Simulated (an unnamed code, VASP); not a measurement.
## Ti3Zn in VASP and in the unnamed code

File INCAR:

```
ALGO = Fast
EDIFF = 1E-6
ENCUT = 520
GGA = CA
ISIF = 2
ISMEAR = 0
LASPH = True
LCHARG = False
LREAL = False
LWAVE = False
NBANDS = 32
NELM = 60
PREC = Accurate
SIGMA = 0.15
```

The input KPOINTS:

```
k-points
0
Gamma
  12 12 12
```

File POSCAR:

```
Ti3Zn
1.0
    3.9792994583     -0.0701911709     -0.0701911709
   -0.0701911709      3.9792994583     -0.0701911709
   -0.0701911709     -0.0701911709      3.9792994583
Ti Zn
3 1
Direct
    0.0000000000      0.5000000000      0.5000000000
    0.5000000000      0.0000000000      0.5000000000
    0.5000000000      0.5000000000      0.0000000000
    0.0000000000      0.0000000000      0.0000000000
```

Input for the unnamed code:

```yaml
crystal:
  lattice:
    - [3.9792994583, -0.0701911709, -0.0701911709]
    - [-0.0701911709, 3.9792994583, -0.0701911709]
    - [-0.0701911709, -0.0701911709, 3.9792994583]
  atoms:
    - { symbol: Ti, position: [0.0, 0.5, 0.5] }
    - { symbol: Ti, position: [0.5, 0.0, 0.5] }
    - { symbol: Ti, position: [0.5, 0.5, 0.0] }
    - { symbol: Zn, position: [0.0, 0.0, 0.0] }
basis:
  ecutwfc: 520.0
kpoints:
  mp_grid: { grid: [12, 12, 12] }
hamiltonian:
  xc: lda
scf:
  occupations: { method: gaussian, width: 0.15 }
output:
  forces: true
  stress: true
  eigenvalues: true
```

Alike in both runs: task single point; functional LDA; k mesh 12 × 12 × 12; occupations gaussian, width 0.15 eV; no spin polarisation.

|  | VASP | unnamed code |
| --- | --- | --- |
| version | VASP 6.6.1 | unnamed code |
| potentials or method | VASP PAW LDA potentials, release 64 (Ti_sv, Zn) | scalar-relativistic, plane waves, PAW |
| plane-wave cutoff (eV) | 520 | 520 |
| valence electrons in the cell | 48 | 48 |

|  | VASP | unnamed code | unnamed code less VASP |
| --- | --- | --- | --- |
| gap on the k mesh at the Fermi level (eV) | none | none | - |
| pressure (GPa) | -5.6 | -5.8 | -0.20 |
| traceless stress, the component that is largest in VASP (GPa) | 1.94 | 1.93 | -0.005 |

LDA's correlation is that of Perdew and Zunger in VASP and of Perdew and Wang (1992) in the unnamed code. A gap of «none» marks a metal or a gap that the smearing closes.

Time and hardware:

|  | VASP | unnamed code |
| --- | --- | --- |
| wall time | not given | 7.6 s |
| run on | 1 core | 2 threads |
| processor | Intel Xeon 6975P-C (Granite Rapids) | Intel Xeon Platinum 8488C (Sapphire Rapids) |
| launch command | `mpirun -np 1 vasp_std > vasp.out` | `dft run input.yaml --threads 2 --pin off --max-ram 4096MiB --backend cpu --events-out ev --progress --plain --runs-dir out` |

Each run was timed once on a host shared with other jobs, which can slow it. A run may also have computed things that aren't shown. The unnamed code was a development build.
